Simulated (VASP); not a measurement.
Wanted: the native input for a VASP 6.6.1 run.

```
Task                   : single point
Functional             : revPBE
Potentials or basis    : VASP PAW PBE potentials, release 64 (Co)
Cutoff                 : 520 eV
k mesh                 : 21 × 21 × 14
Occupations            : fermi-dirac, width 0.1 eV
Spin                   : no spin polarisation
Dipole correction      : no
Further INCAR settings : ALGO = Normal; EDIFF = 1e-06; NBANDS = 16
```

The structure of Co lies in POSCAR:

```
Co
1.0
   -2.7373426765      2.3822686536      1.1559066899
    2.3822686536     -2.7373426765      1.1559066899
    1.9999196451      1.9999196451     -1.8062254132
Co
2
Direct
    0.9886644562      0.0113355438      1.0000000000
    0.7613355438      0.2386644562      0.5000000000
```

This cell differs from its parent crystal: volume scaled by 0.92.

One way to write it, as run:

INCAR

```
ALGO = Normal
EDIFF = 1E-6
ENCUT = 520
GGA = RE
ISIF = 2
ISMEAR = -1
LASPH = T
LCHARG = F
LREAL = F
LWAVE = F
NBANDS = 16
NELM = 80
PREC = Accurate
SIGMA = 0.1
```

KPOINTS

```
k-points
0
Gamma
  21 21 14
```

Potentials or basis: VASP PAW PBE potentials, release 64 (Co).

Launch:

```sh
$ cat potpaw_PBE.64/Co/POTCAR > POTCAR
$ mpirun -np 1 vasp_std > vasp.out
```

Results of the run:

```
Pressure               : 20.6 GPa
Largest force          : 0.227 eV/Å
Band gap on the k mesh : zero (band 9 reaches 12.00 eV, above the bottom of band 10 at 10.61 eV)
```

Caveat: the PAW data sets were made with another functional, which shifts forces and pressure a little; the run has no spin polarisation.

Run time: 7.5 min on 1 thread of AMD EPYC 9R14 (Zen 4) (shared host), peak memory 0.52 GiB.
